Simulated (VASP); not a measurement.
# HfO2 (P1) in VASP: single point with LDA

Aim: the single point of HfO2 with LDA.

Everything below comes from runs of VASP 6.6.1. Logs are shortened: lines on timing, memory, paths and dates and some standing lists are left out, and cuts for length are marked.

## 1. The cell of the first run

The typed cell holds 12 atoms: a = 5.275 Å, b = 5.187 Å, c = 5.172 Å, α = 87.70°, β = 90.11°, γ = 89.78°.

## 2. Single point, LDA (atoms moved at random and the cell strained at random)

The input, INCAR:

```
SYSTEM = HfO2
ALGO = Normal ; EDIFF = 1E-6
ENCUT = 520 ; GGA = CA
ISIF = 2 ; ISMEAR = 0
LASPH = .True. ; LCHARG = .False.
LREAL = .False. ; LWAVE = .False.
NBANDS = 56 ; NELM = 80
PREC = Accurate ; SIGMA = 0.05
```

The input, KPOINTS:

```
k-points
0
Gamma
  6 6 6
  0 0 0
```

The input, POSCAR:

```
HfO2
1.0
    5.2745896656     -0.0098878122      0.0052808235
    0.0098878122     -5.1860429734     -0.1038270400
   -0.0052808235     -0.1038270400     -5.1713075984
Hf O
4 8
Direct
   -0.0151325625      0.5069035445      0.4845024177
    0.5235872934     -0.0159419319      0.4990149460
    0.4737088119      0.4633384847     -0.0295403053
   -0.0027997439      0.0088985330     -0.0160362743
    0.2404129448      0.2775486421      0.3110330803
    0.7398009746      0.7373604031      0.2654406069
    0.7411404612      0.2600739184      0.7162021120
    0.2579680342      0.7614146887      0.7829973240
    0.7790230459      0.7552557693      0.7974751614
    0.2526571462      0.2163623632      0.7265640132
    0.2435681416      0.7813926772      0.2343004921
    0.7660654526      0.2473929077      0.2280464262
```

Potentials or basis: VASP PAW LDA potentials, release 64 (Hf_pv, O).

Command:

```bash
$ cat potpaw_LDA.64/Hf_pv/POTCAR potpaw_LDA.64/O/POTCAR > POTCAR
$ mpirun -np 1 vasp_std > vasp.out
```

OUTCAR:

```text
SYSTEM = HfO2
   EDIFF = 1E-6
   ENCUT = 520
   GGA = CA
   ISIF = 2
   ISMEAR = 0
   LASPH = .True.
   LREAL = .False.
   NELM = 80
   PREC = Accurate

 ion  position               nearest neighbor table
   1  0.985  0.507  0.485-   5 2.03   6 2.06   7 2.15  12 2.25  11 2.33   9 2.37  10 2.38   8 2.52
                             2 3.47   4 3.58   3 3.60   4 3.60   2 3.65   3 3.69   3 3.72   4 3.73
   2  0.524  0.984  0.499-   6 2.13   7 2.18  10 2.23  11 2.30  12 2.31   8 2.31   5 2.31   9 2.33
                             1 3.47   4 3.54   3 3.56   3 3.58   3 3.63   1 3.65   4 3.65   4 3.75
   3  0.474  0.463  0.970-   8 2.12  10 2.17   7 2.22  12 2.29   5 2.33   9 2.37  11 2.50   6 2.55
                             4 3.45   2 3.56   2 3.58   1 3.60   4 3.62   2 3.63   1 3.69   1 3.72
   4  0.997  0.009  0.984-   9 2.02  11 2.15  10 2.16   8 2.17  12 2.17   7 2.30   6 2.41   5 2.58
                             3 3.45   2 3.54   1 3.58   1 3.60   3 3.62   2 3.65   1 3.73   1 3.74
   5  0.240  0.278  0.311-   1 2.03   2 2.31   3 2.33   4 2.58
   6  0.740  0.737  0.265-   1 2.06   2 2.13   4 2.41   3 2.55
   7  0.741  0.260  0.716-   1 2.15   2 2.18   3 2.22   4 2.30
   8  0.258  0.761  0.783-   3 2.12   4 2.17   2 2.31   1 2.52
   9  0.779  0.755  0.797-   4 2.02   2 2.33   3 2.37   1 2.37
  10  0.253  0.216  0.727-   4 2.16   3 2.17   2 2.23   1 2.38
  11  0.244  0.781  0.234-   4 2.15   2 2.30   1 2.33   3 2.50
  12  0.766  0.247  0.228-   4 2.17   1 2.25   3 2.29   2 2.31

  LATTYP: Found a triclinic cell.
 ALAT       =     7.3801341031
 B/A-ratio  =     0.7147026739
 C/A-ratio  =     1.0122573675
 COS(alpha) =     0.0012371244
 COS(beta)  =     0.5056281486
 COS(gamma) =     0.7133119696

  Lattice vectors:

 A1 = (   5.2693088421,  -0.1137148522,  -5.1660267749)
 A2 = (   5.2745896656,  -0.0098878122,   0.0052808235)
 A3 = (   0.0046069887,  -5.2898700134,  -5.2751346384)

Analysis of symmetry for initial positions (statically):
=====================================================================
 Subroutine PRICEL returns:
 Original cell was already a primitive cell.

 Routine SETGRP: Setting up the symmetry group for a
 triclinic supercell.

 Subroutine GETGRP returns: Found  1 space group operations
 (whereof  1 operations were pure point group operations)
 out of a pool of  2 trial point group operations.

The static configuration has the point symmetry C_1 .

Analysis of symmetry for dynamics (positions and initial velocities):
=====================================================================
 Subroutine PRICEL returns:
 Original cell was already a primitive cell.

 Routine SETGRP: Setting up the symmetry group for a
 triclinic supercell.

 Subroutine GETGRP returns: Found  1 space group operations
 (whereof  1 operations were pure point group operations)
 out of a pool of  2 trial point group operations.

The dynamic configuration has the point symmetry C_1 .

 Subroutine INISYM returns: Found  1 space group operations
 (whereof  1 operations are pure point group operations),
 and found     1 'primitive' translations

----------------------------------------------------------------------------------------

                                     Primitive cell

  volume of cell :     141.3997

  direct lattice vectors                    reciprocal lattice vectors
     5.274589666 -0.009887812  0.005280824     0.189589094  0.000365497 -0.000200942
     0.009887812 -5.186042973 -0.103827040    -0.000365497 -0.192903488  0.003873397
    -0.005280824 -0.103827040 -5.171307598     0.000200942  0.003873397 -0.193452663

  length of vectors
     5.274601577  5.187091627  5.172352484     0.189589553  0.192942718  0.193491541

  position of ions in fractional coordinates (direct lattice)
     0.984867438  0.506903544  0.484502418
     0.523587293  0.984058068  0.499014946
     0.473708812  0.463338485  0.970459695
     0.997200256  0.008898533  0.983963726
     0.240412945  0.277548642  0.311033080
     0.739800975  0.737360403  0.265440607
     0.741140461  0.260073918  0.716202112
     0.257968034  0.761414689  0.782997324
     0.779023046  0.755255769  0.797475161
     0.252657146  0.216362363  0.726564013
     0.243568142  0.781392677  0.234300492
     0.766065453  0.247392908  0.228046426

  ion indices of the primitive-cell ions
   primitive index   ion index
                 1           1
                 2           2
                 3           3
                 4           4
                 5           5
                 6           6
                 7           7
                 8           8
                 9           9
                10          10
                11          11
                12          12

----------------------------------------------------------------------------------------

 KPOINTS: k-points

Automatic generation of k-mesh.
 Grid dimensions read from file:
 generate k-points for:    6    6    6

 Generating k-lattice:

  Cartesian coordinates                     Fractional coordinates (reciprocal lattice)
     0.031598182  0.000060916 -0.000033490     0.166666667  0.000000000  0.000000000
    -0.000060916 -0.032150581  0.000645566    -0.000000000  0.166666667  0.000000000
     0.000033490  0.000645566 -0.032242110     0.000000000 -0.000000000  0.166666667

  Length of vectors
     0.031598259  0.032157120  0.032248590

  Shift w.r.t. Gamma in fractional coordinates (k-lattice)
     0.000000000  0.000000000  0.000000000

 Subroutine IBZKPT returns following result:
 ===========================================

 Found    112 irreducible k-points:

 Following reciprocal coordinates:
            Coordinates               Weight
  0.000000  0.000000  0.000000      1.000000
  0.166667  0.000000  0.000000      2.000000
  0.333333 -0.000000  0.000000      2.000000
  0.500000 -0.000000  0.000000      1.000000
 -0.000000  0.166667 -0.000000      2.000000
  0.166667  0.166667 -0.000000      2.000000
[... 16 lines left out ...]
  0.333333 -0.000000  0.166667      2.000000
  0.500000  0.000000  0.166667      2.000000
 [... further k-points ...]
   k-points           NKPTS =    112   k-points in BZ     NKDIM =    112   number of bands    NBANDS=     56
   number of dos      NEDOS =    301   number of ions     NIONS =     12
   total plane-waves  NPLWV =  64000
   dimension x,y,z NGX =    40 NGY =   40 NGZ =   40
   dimension x,y,z NGXF=    80 NGYF=   80 NGZF=   80
   ions per type =               4   8
   NGX,Y,Z   is equivalent  to a cutoff of  12.61, 12.82, 12.86 a.u.
   NGXF,Y,Z  is equivalent  to a cutoff of  25.21, 25.64, 25.71 a.u.
 SYSTEM =  HfO2
   PREC   = accura    normal or accurate (medium, high low for compatibility)
   ISTART =      0    job   : 0-new  1-cont  2-samecut
   ICHARG =      2    charge: 1-file 2-atom 10-const
   ISPIN  =      1    spin polarized calculation?
   LNONCOLLINEAR =      F non collinear calculations
   LSORBIT =      F    spin-orbit coupling
   LASPH  =      T    aspherical Exc in radial PAW
   ENCUT  =  520.0 eV  38.22 Ry    6.18 a.u.   9.81  9.64  9.62*2*pi/ulx,y,z
   NELM   =     80;   NELMIN=  2; NELMDL= -5     # of ELM steps
   EDIFF  = 0.1E-05   stopping-criterion for ELM
   LREAL  =      F    real-space projection
   EDIFFG = 0.1E-04   stopping-criterion for IOM
   NSW    =      0    number of steps for IOM
   IBRION =     -1    ionic relax: 0-MD 1-quasi-New 2-CG
   NFREE  =      0    steps in history (QN), initial steepest desc. (CG)
   ISIF   =      2    stress and relaxation
   ISYM   =      2    0-nonsym 1-usesym 2-fastsym
   POTIM  = 0.5000    time-step for ionic-motion
   TEBEG  =    0.0;   TEEND  =   0.0 temperature during run
   PSTRESS=    0.0 pullay stress
   NELECT =      88.0000    total number of electrons
   NUPDOWN=      -1.0000    fix difference up-down
   EMIN   =  10.00;   EMAX   =-10.00  energy-range for DOS
   EFERMI =   0.00;   METHOD = LEGACY
   ISMEAR =     0;   SIGMA  =   0.05  broadening in eV -4-tet -1-fermi 0-gaus
   EFERMI_NEDOS =   21; number of points for ismear=-14 and -15
   IALGO  =     38    algorithm
   IMIX   =      4    mixing-type and parameters
     AMIX     =   0.40;   BMIX     =  1.00
     AMIX_MAG =   1.60;   BMIX_MAG =  1.00
  volume/ion in A,a.u.               =      11.78        79.52
  Fermi-wavevector in a.u.,A,eV,Ry     =   1.397718  2.641304 26.580553  1.953615
  Thomas-Fermi vector in A             =   2.520947
   LORBIT       =      0    0 simple, 1 ext, 2 COOP (PROOUT), +10 PAW based schemes
   GGA     = CA    functional components
   LHFCALC =     F    Hartree Fock is set to
   AEXX    =    0.0000 exact exchange contribution
   IVDW    =     0    specifies the selected vdW correction
   LEPSILON=     F    determine dielectric tensor
   LRPA    =     F    only Hartree local field effects (RPA)
 non-spin polarized calculation
 Gauss-broadening in eV      SIGMA  =   0.05
  energy-cutoff  :      520.00
  volume of cell :      141.40
 maximum number of plane-waves:      3824
   NGX = 19   NGY = 19   NGZ = 19

 number of electron      88.0000003 magnetization

 Free energy of the ion-electron system (eV)
  ---------------------------------------------------
  ext. energy  EPLUGINS =         0.00000000
  ---------------------------------------------------
  free energy    TOTEN  =      -128.58438062 eV

  energy without entropy =     -128.58438062  energy(sigma->0) =     -128.58438062

 E-fermi :   3.9239     XC(G=0): -11.8873

 val. band max:        3.6913821867   @ k =   0.0000   0.0000   0.0000
 cond. band min:       6.5743763119   @ k =   0.1667   0.0000   0.0000
 fundamental gap:      2.8829941252
 Fermi energy:         3.9239233183

 k-point     1 :       0.0000    0.0000    0.0000
  band No.  band energies     occupation
      1     -26.9269      2.00000
      2     -26.9122      2.00000
      3     -26.8888      2.00000
      4     -26.6861      2.00000
      5     -26.6588      2.00000
      6     -26.6555      2.00000
[... 1405 lines left out ...]
     55       9.5823      0.00000
     56       9.9972      0.00000

 [... further k-points ...]

------------------------ aborting loop because EDIFF is reached ----------------------------------------

  FORCE on cell =-STRESS in cart. coord.  units (eV):
  Direction    XX          YY          ZZ          XY          YZ          ZX
  --------------------------------------------------------------------------------------
  -------------------------------------------------------------------------------------
  Total      -25.6480244    -19.9213653    -16.3794507      0.3089510     -1.1367701     -0.3444776
  in kB     -290.6136265   -225.7257765   -185.5929135      3.5006736    -12.8805586     -3.9032206
  external PRESSURE =    -233.9774389 kB  Pullay stress =       0.0000000 kB

 VOLUME and BASIS-vectors are now :
 -----------------------------------------------------------------------------
  energy-cutoff  :      520.00
  volume of cell :      141.40
      direct lattice vectors                 reciprocal lattice vectors
     5.274589666 -0.009887812  0.005280824     0.189589094  0.000365497 -0.000200942
     0.009887812 -5.186042973 -0.103827040    -0.000365497 -0.192903488  0.003873397
    -0.005280824 -0.103827040 -5.171307598     0.000200942  0.003873397 -0.193452663

 POSITION                                       TOTAL-FORCE (eV/Angst)
 -----------------------------------------------------------------------------------
      5.19723     -2.68887     -2.55294         0.398848     -0.341986      0.663860
      2.76880     -5.16036     -2.67997        -1.201298     -0.063751      0.611882
      2.49808     -2.50834     -5.06415         0.093311     -1.302220     -1.071738
      5.25471     -0.15817     -5.08404         0.678836      1.052770     -1.117717
      1.26918     -1.47405     -1.63600         1.761815     -0.164110      3.823544
      3.90804     -3.85886     -1.44533        -0.171916     -0.338223     -1.546145
      3.90800     -1.43044     -3.72679        -0.352212     -0.137807     -0.481589
      1.36407     -4.03258     -4.12681         1.388781      2.298318      2.201579
      4.11228     -4.00729     -4.19829        -1.271875      0.264667      1.900458
      1.33097     -1.20000     -3.77842        -0.143157     -1.599906     -4.053255
      1.29121     -4.07907     -1.29148        -0.267128     -0.100802     -1.431099
      4.04192     -1.31424     -1.20094        -0.914003      0.433048      0.500220
 -----------------------------------------------------------------------------------
    total drift:                                0.000703      0.000196      0.000526

  FREE ENERGIE OF THE ION-ELECTRON SYSTEM (eV)
  ---------------------------------------------------
  free  energy   TOTEN  =      -128.5843806159 eV

  energy  without entropy=     -128.5843806159  energy(sigma->0) =     -128.58438062
```

Wall time 19 min (1 thread of Oxide Virtual Turin-like, shared host); peak memory 0.61 GiB.

What came out:

* Free energy: -128.5844 eV
* Pressure: -23.4 GPa
* Largest force: 4.360 eV/Å
* Band gap on the k mesh: 2.88 eV (least direct gap 2.92 eV)

Forces in eV/Å, atoms in the order of the input:
```
Hf   0.399 -0.342  0.664
Hf  -1.201 -0.064  0.612
Hf   0.093 -1.302 -1.072
Hf   0.679  1.053 -1.118
O    1.762 -0.164  3.824
O   -0.172 -0.338 -1.546
O   -0.352 -0.138 -0.482
O    1.389  2.298  2.202
O   -1.272  0.265  1.900
O   -0.143 -1.600 -4.053
O   -0.267 -0.101 -1.431
O   -0.914  0.433  0.500
```

Caveat: the cell differs from its parent crystal (atoms moved at random and the cell strained at random); the stress differs along the axes, from -29 to -19 GPa; spin-orbit coupling is left out, which moves the levels of the heavy elements; forces of over 1 eV/Å act on the atoms, so gaps and moduli don't describe the material at rest. A k mesh can miss the band edges.
